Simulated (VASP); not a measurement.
Input of a VASP 6.6.1 run:

POSCAR

```
SiC
1.0
    4.3480000000      0.0000000000      0.0000000000
    0.0000000000     -4.3480000000      0.0000000000
    0.0000000000      0.0000000000     -4.3480000000
Si C
4 4
Direct
    0.0000000000      0.4724011040      0.5000000000
    0.5000000000      0.0000000000      0.5000000000
    0.5000000000      0.5000000000      0.0000000000
    0.0000000000      0.0000000000      0.0000000000
    0.7500000000      0.7500000000      0.7500000000
    0.2500000000      0.2500000000      0.7500000000
    0.2500000000      0.7500000000      0.2500000000
    0.7500000000      0.2500000000      0.2500000000
```

INCAR.step1

```
SYSTEM = SiC
ALGO     = Normal         ! electronic algorithm
EDIFF    = 1E-4           ! SCF threshold, eV
ENCUT    = 520            ! plane-wave cutoff, eV
GGA      = PE             ! functional
ISMEAR   = 0              ! smearing method
LASPH    = .TRUE.         ! aspherical terms in the spheres
LCHARG   = .FALSE.        ! write CHGCAR
LREAL    = .FALSE.        ! projectors in reciprocal space
LWAVE    = .TRUE.         ! write WAVECAR
NBANDS   = 26             ! bands
NELM     = 100            ! most SCF steps
PREC     = Accurate       ! precision mode
SIGMA    = 0.05           ! smearing width, eV
```

File INCAR.step2:

```
SYSTEM = SiC
ALGO     = Normal         ! electronic algorithm
EDIFF    = 1E-6           ! SCF threshold, eV
ENCUT    = 520            ! plane-wave cutoff, eV
ISIF     = 2              ! what is computed and relaxed
ISMEAR   = 0              ! smearing method
ISTART   = 1            
LASPH    = .TRUE.         ! aspherical terms in the spheres
LCHARG   = .FALSE.        ! write CHGCAR
LMIXTAU  = .TRUE.       
LREAL    = .FALSE.        ! projectors in reciprocal space
LWAVE    = .FALSE.        ! write WAVECAR
METAGGA  = R2SCAN         ! meta-GGA
NBANDS   = 26             ! bands
NELM     = 100            ! most SCF steps
PREC     = Accurate       ! precision mode
SIGMA    = 0.05           ! smearing width, eV
```

File KPOINTS:

```
k-points
0
G
  6 6 6
  0 0 0
```

Potentials or basis: VASP PAW PBE potentials, release 64 (Si, C).

Run with:

```bash
$ cat potpaw_PBE.64/Si/POTCAR potpaw_PBE.64/C/POTCAR > POTCAR
$ cp INCAR.step1 INCAR
$ mpirun -np 1 vasp_std > vasp.out
$ cp INCAR.step2 INCAR
$ mpirun -np 1 vasp_std > vasp.out
```

(1) Estimate the largest force.

(2) What does it give for the pressure?

Results:

(1) 3.164 eV/Å.

(2) 1.6 GPa.

Caveat: the cell differs from its parent crystal (atom 1 (Si) moved +0.120 Å along Cartesian [0 1 0]); the PAW data sets were made with another functional, which shifts forces and pressure a little.

The r2SCAN single point behind this (8 atoms in its input) took 4 min on one MPI rank of AMD EPYC 7R13 (Zen 3). The host was shared with other jobs.
